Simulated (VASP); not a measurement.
# Nd2Y2Cl (P-3m1) in VASP: a series of runs

The runs below take Nd2Y2Cl through relaxation of shape and atoms at fixed volume, with PBE.

All numbers are computed with VASP 6.6.1; they aren't measurements. Logs are shortened: lines on timing, memory, paths and dates and some standing lists are left out, and cuts for length are marked.

**1. The cell of the first run**

Symmetry: P-3m1, No. 164, trigonal system. The conventional cell has a = 3.631 Å, b = 3.631 Å, c = 12.815 Å, α = 90.00°, β = 90.00°, γ = 120.00°. Nd (site symmetry 3m) has 3 Cl at 3.05 Å and 3 Y at 3.50 Å and 6 Nd at 3.63 Å within 4.0 Å. Y (site symmetry 3m) has 9 Y at 3.49 to 3.63 Å and 3 Nd at 3.50 Å within 4.6 Å. Within 4.0 Å of Cl (site symmetry -3m) lie 6 Nd at 3.05 Å and 6 Cl at 3.63 Å.

**2. Relaxation of shape and atoms at fixed volume, PBE (29.26 Å³/atom)**

The input, INCAR:

```
  PREC = Accurate
  ENCUT = 500
  EDIFF = 1E-7
  ISMEAR = 0
  SIGMA = 0.1
  LREAL = False
  LASPH = True
  NELM = 200
  ALGO = Normal
  ISIF = 4
  LWAVE = False
  LCHARG = False
  GGA = PE
  IBRION = 2
  NSW = 50
  EDIFFG = -0.01
  GGA_COMPAT = False
  NELMIN = 4
  LMAXMIX = 6
```

The input, KPOINTS:

```
regular mesh
0
Gamma
  12 12 4
```

The input, POSCAR:

```
Nd2Y2Cl
1.0
    3.6309331764      0.0000000000      0.0000000000
   -1.8154665882      3.1444803702      0.0000000000
    0.0000000000      0.0000000000     12.8151491395
Nd Y Cl
2 2 1
Direct
    0.3333333333      0.6666666667      0.8272901711
    0.6666666667      0.3333333333      0.1727098289
    0.3333333333      0.6666666667      0.3910409849
    0.6666666667      0.3333333333      0.6089590151
    0.0000000000      0.0000000000      0.0000000000
```

Potentials or basis: VASP PAW PBE potentials, release 64 (Nd_3, Y_sv, Cl), 4f in core.

On the command line:

```console
> cat potpaw_PBE.64/Nd_3/POTCAR potpaw_PBE.64/Y_sv/POTCAR potpaw_PBE.64/Cl/POTCAR > POTCAR
> mpirun -np 1 vasp_std > vasp.out
```

OUTCAR:

```text
PREC = Accurate
   ENCUT = 500
   EDIFF = 1E-7
   ISMEAR = 0
   LREAL = False
   LASPH = True
   NELM = 200
   ISIF = 4
   GGA = PE
   IBRION = 2
   NSW = 50
   EDIFFG = -0.01
   NELMIN = 4

 ion  position               nearest neighbor table
   1  0.333  0.667  0.827-   5 3.05   5 3.05   5 3.05   4 3.50   4 3.50   4 3.50
   2  0.667  0.333  0.173-   5 3.05   5 3.05   5 3.05   3 3.50   3 3.50   3 3.50
   3  0.333  0.667  0.391-   4 3.49   4 3.49   4 3.49   2 3.50   2 3.50   2 3.50
   4  0.667  0.333  0.609-   3 3.49   3 3.49   3 3.49   1 3.50   1 3.50   1 3.50
   5  0.000  0.000  0.000-   1 3.05   2 3.05   1 3.05   2 3.05   2 3.05   1 3.05

  LATTYP: Found a hexagonal cell.
 ALAT       =     3.6309331764
 C/A-ratio  =     3.5294367913

  Lattice vectors:

 A1 = (   3.6309331764,   0.0000000000,   0.0000000000)
 A2 = (  -1.8154665882,   3.1444803702,   0.0000000000)
 A3 = (   0.0000000000,   0.0000000000,  12.8151491395)

Analysis of symmetry for initial positions (statically):
=====================================================================
 Subroutine PRICEL returns:
 Original cell was already a primitive cell.

 Routine SETGRP: Setting up the symmetry group for a
 hexagonal supercell.

 Subroutine GETGRP returns: Found 12 space group operations
 (whereof 12 operations were pure point group operations)
 out of a pool of 24 trial point group operations.

The static configuration has the point symmetry D_3d.

Analysis of symmetry for dynamics (positions and initial velocities):
=====================================================================
 Subroutine PRICEL returns:
 Original cell was already a primitive cell.

 Routine SETGRP: Setting up the symmetry group for a
 hexagonal supercell.

 Subroutine GETGRP returns: Found 12 space group operations
 (whereof 12 operations were pure point group operations)
 out of a pool of 24 trial point group operations.

The dynamic configuration has the point symmetry D_3d.

 Subroutine INISYM returns: Found 12 space group operations
 (whereof 12 operations are pure point group operations),
 and found     1 'primitive' translations

----------------------------------------------------------------------------------------

                                     Primitive cell

  volume of cell :     146.3157

  direct lattice vectors                    reciprocal lattice vectors
     3.630933176  0.000000000  0.000000000     0.275411293  0.159008784  0.000000000
    -1.815466588  3.144480370  0.000000000     0.000000000  0.318017568  0.000000000
     0.000000000  0.000000000 12.815149140     0.000000000  0.000000000  0.078032646

  length of vectors
     3.630933176  3.630933176 12.815149140     0.318017568  0.318017568  0.078032646

  position of ions in fractional coordinates (direct lattice)
     0.333333333  0.666666667  0.827290171
     0.666666667  0.333333333  0.172709829
     0.333333333  0.666666667  0.391040985
     0.666666667  0.333333333  0.608959015
     0.000000000  0.000000000  0.000000000

  ion indices of the primitive-cell ions
   primitive index   ion index
                 1           1
                 2           2
                 3           3
                 4           4
                 5           5

----------------------------------------------------------------------------------------

 KPOINTS: regular mesh

Automatic generation of k-mesh.
 Grid dimensions read from file:
 generate k-points for:   12   12    4

 Generating k-lattice:

  Cartesian coordinates                     Fractional coordinates (reciprocal lattice)
     0.022950941  0.013250732  0.000000000     0.083333333  0.000000000  0.000000000
     0.000000000  0.026501464  0.000000000     0.000000000  0.083333333  0.000000000
     0.000000000  0.000000000  0.019508162     0.000000000  0.000000000  0.250000000

  Length of vectors
     0.026501464  0.026501464  0.019508162

  Shift w.r.t. Gamma in fractional coordinates (k-lattice)
     0.000000000  0.000000000  0.000000000

 Subroutine IBZKPT returns following result:
 ===========================================

 Found     69 irreducible k-points:

 Following reciprocal coordinates:
            Coordinates               Weight
  0.000000  0.000000  0.000000      1.000000
  0.083333  0.000000  0.000000      6.000000
  0.166667  0.000000  0.000000      6.000000
  0.250000  0.000000  0.000000      6.000000
  0.333333  0.000000  0.000000      6.000000
  0.416667  0.000000  0.000000      6.000000
[... 16 lines left out ...]
  0.166667  0.000000  0.250000      6.000000
  0.000000  0.166667  0.250000      6.000000
 [... further k-points ...]
   k-points           NKPTS =     69   k-points in BZ     NKDIM =     69   number of bands    NBANDS=     30
   number of dos      NEDOS =    301   number of ions     NIONS =      5
   total plane-waves  NPLWV =  75264
   dimension x,y,z NGX =    28 NGY =   28 NGZ =   96
   dimension x,y,z NGXF=    56 NGYF=   56 NGZF=  192
   ions per type =               2   2   1
   NGX,Y,Z   is equivalent  to a cutoff of  12.82, 12.82, 12.45 a.u.
   NGXF,Y,Z  is equivalent  to a cutoff of  25.64, 25.64, 24.91 a.u.
 SYSTEM =  unknown system
   PREC   = accura    normal or accurate (medium, high low for compatibility)
   ISTART =      0    job   : 0-new  1-cont  2-samecut
   ICHARG =      2    charge: 1-file 2-atom 10-const
   ISPIN  =      1    spin polarized calculation?
   LNONCOLLINEAR =      F non collinear calculations
   LSORBIT =      F    spin-orbit coupling
   LASPH  =      T    aspherical Exc in radial PAW
   ENCUT  =  500.0 eV  36.75 Ry    6.06 a.u.   6.62  6.62 23.36*2*pi/ulx,y,z
   NELM   =    200;   NELMIN=  4; NELMDL= -5     # of ELM steps
   EDIFF  = 0.1E-06   stopping-criterion for ELM
   LREAL  =      F    real-space projection
   EDIFFG = -.1E-01   stopping-criterion for IOM
   NSW    =     50    number of steps for IOM
   IBRION =      2    ionic relax: 0-MD 1-quasi-New 2-CG
   NFREE  =      1    steps in history (QN), initial steepest desc. (CG)
   ISIF   =      4    stress and relaxation
   ISYM   =      2    0-nonsym 1-usesym 2-fastsym
   POTIM  = 0.5000    time-step for ionic-motion
   TEBEG  =    0.0;   TEEND  =   0.0 temperature during run
   PSTRESS=    0.0 pullay stress
   NELECT =      51.0000    total number of electrons
   NUPDOWN=      -1.0000    fix difference up-down
   EMIN   =  10.00;   EMAX   =-10.00  energy-range for DOS
   EFERMI =   0.00;   METHOD = LEGACY
   ISMEAR =     0;   SIGMA  =   0.10  broadening in eV -4-tet -1-fermi 0-gaus
   EFERMI_NEDOS =   21; number of points for ismear=-14 and -15
   IALGO  =     38    algorithm
   IMIX   =      4    mixing-type and parameters
     AMIX     =   0.40;   BMIX     =  1.00
     AMIX_MAG =   1.60;   BMIX_MAG =  1.00
  volume/ion in A,a.u.               =      29.26       197.48
  Fermi-wavevector in a.u.,A,eV,Ry     =   1.152129  2.177209 18.060405  1.327402
  Thomas-Fermi vector in A             =   2.288783
   LORBIT       =      0    0 simple, 1 ext, 2 COOP (PROOUT), +10 PAW based schemes
   GGA     = PE    functional components
   LHFCALC =     F    Hartree Fock is set to
   AEXX    =    0.0000 exact exchange contribution
   IVDW    =     0    specifies the selected vdW correction
   LEPSILON=     F    determine dielectric tensor
   LRPA    =     F    only Hartree local field effects (RPA)
 conjugate gradient relaxation of ions
 non-spin polarized calculation
 Gauss-broadening in eV      SIGMA  =   0.10
  energy-cutoff  :      500.00
  volume of cell :      146.32
 maximum number of plane-waves:      3766
 NGX is ok and might be reduce to    28
   NGX = 13   NGY = 13   NGZ = 47

--------------------------------------- Ionic step        1  -------------------------------------------

 number of electron      51.0000003 magnetization

 Free energy of the ion-electron system (eV)
  ---------------------------------------------------
  ext. energy  EPLUGINS =         0.00000000
  ---------------------------------------------------
  free energy    TOTEN  =       -26.76144421 eV

  energy without entropy =      -26.71100389  energy(sigma->0) =      -26.73622405

------------------------ aborting loop because EDIFF is reached ----------------------------------------

  FORCE on cell =-STRESS in cart. coord.  units (eV):
  Direction    XX          YY          ZZ          XY          YZ          ZX
  --------------------------------------------------------------------------------------
  -------------------------------------------------------------------------------------
  Total        2.4605009      2.4605009      2.6502456      0.0000000      0.0000000      0.0000000
  in kB       26.9428356     26.9428356     29.0205670      0.0000000      0.0000000      0.0000000
  external PRESSURE =      27.6354127 kB  Pullay stress =       0.0000000 kB
[... 141 lines left out ...]
  energy  without entropy=      -26.7118943644  energy(sigma->0) =      -26.73699198

--------------------------------------- Ionic step        5  -------------------------------------------

 number of electron      51.0000003 magnetization

 Free energy of the ion-electron system (eV)
  ---------------------------------------------------
  ext. energy  EPLUGINS =         0.00000000
  ---------------------------------------------------
  free energy    TOTEN  =       -26.76210760 eV

  energy without entropy =      -26.71188872  energy(sigma->0) =      -26.73699816

 E-fermi :   4.1817     XC(G=0):  -9.7930

 val. band max:        4.1779645532   @ k =   0.3333   0.1667   0.2500
 cond. band min:       4.1827543664   @ k =   0.3333   0.3333   0.5000
 fundamental gap:      0.0047898132
 Fermi energy:         4.1816814037

 k-point     1 :       0.0000    0.0000    0.0000
  band No.  band energies     occupation
      1     -38.3589      2.00000
      2     -38.3127      2.00000
      3     -34.0155      2.00000
      4     -34.0132      2.00000
      5     -18.5671      2.00000
      6     -18.2213      2.00000
[... 781 lines left out ...]
     29       5.6241      0.00000
     30       5.7899      0.00000

 [... further k-points ...]

------------------------ aborting loop because EDIFF is reached ----------------------------------------

  FORCE on cell =-STRESS in cart. coord.  units (eV):
  Direction    XX          YY          ZZ          XY          YZ          ZX
  --------------------------------------------------------------------------------------
  -------------------------------------------------------------------------------------
  Total        2.4951910      2.4951910      2.4849314     -0.0000000      0.0000000      0.0000000
  in kB       27.3226974     27.3226974     27.2103530     -0.0000000      0.0000000      0.0000000
  external PRESSURE =      27.2852493 kB  Pullay stress =       0.0000000 kB
[... 20 lines left out ...]
  FREE ENERGIE OF THE ION-ELECTRON SYSTEM (eV)
  ---------------------------------------------------
  free  energy   TOTEN  =       -26.7621075971 eV

  energy  without entropy=      -26.7118887204  energy(sigma->0) =      -26.73699816

 reached required accuracy - stopping structural energy minimisation
```

Run time: 15 min. Hardware: 1 thread of Intel Xeon Platinum 8259CL at 2.50GHz (Skylake/Cascade Lake), shared host; peak memory 0.47 GiB.

What came out:

| Item | Value |
| --- | --- |
| Free energy | -26.7621 eV |
| Energy gained by relaxing | 0.1 meV/atom |
| Ionic steps | 5 |
| Pressure after relaxing | 2.7 GPa |
| Largest force after relaxing | 0.009 eV/Å |
| Band gap on the k mesh | zero (an odd number of electrons rules out a gap without spin polarisation) |

Forces on the atoms (eV/Å):
```
Nd   0.000  0.000 -0.009
Nd   0.000  0.000  0.009
Y    0.000  0.000  0.005
Y    0.000  0.000 -0.005
Cl   0.000  0.000  0.000
```

The path:
```
step  energy change (eV)  largest force (eV/Å)  pressure (GPa)  volume (Å³)
   1              0.0000                0.0534            2.76       146.32
   2             -0.0004                0.0338            2.75       146.32
   3             -0.0006                0.0101            2.73       146.32
   4             -0.0006                0.0106            2.73       146.32
   5             -0.0007                0.0086            2.73       146.32
```

Final structure:
```yaml
crystal:
  lattice:
    - [3.62562, 0.00000, 0.00000]
    - [-1.81281, 3.13988, 0.00000]
    - [0.00000, 0.00000, 12.85275]
  atoms:
    - { symbol: Nd, position: [0.33333, 0.66667, 0.82740] }
    - { symbol: Nd, position: [0.66667, 0.33333, 0.17260] }
    - { symbol: Y, position: [0.33333, 0.66667, 0.39157] }
    - { symbol: Y, position: [0.66667, 0.33333, 0.60843] }
    - { symbol: Cl, position: [0.00000, 0.00000, 0.00000] }
```

Levels at points of the mesh, in eV from the Fermi level:
```csv
k point,band 22,band 23,band 24,band 25,band 26,band 27,band 28,band 29
"(0.00, 0.00, 0.00)",-2.65,-2.25,-1.51,0.51,1.10,1.15,1.15,1.58
"(0.50, 0.00, 0.00)",-1.70,-1.46,-1.01,-0.66,-0.16,-0.03,0.73,1.37
"(0.00, 0.00, 0.50)",-3.01,-2.02,-1.48,0.70,0.86,1.22,1.22,1.48
"(0.50, 0.00, 0.50)",-1.60,-1.41,-1.28,-0.35,-0.22,-0.01,0.69,1.26
```

Caveat: spin-orbit coupling is left out, which moves the levels of the heavy elements; the 4f electrons are frozen in the core, so they carry no moment and show no levels; an odd number of electrons without spin polarisation forces a metal; a magnetic or distorted state may lie lower; the run has no spin polarisation.

(Continued in part 2 of 2.)
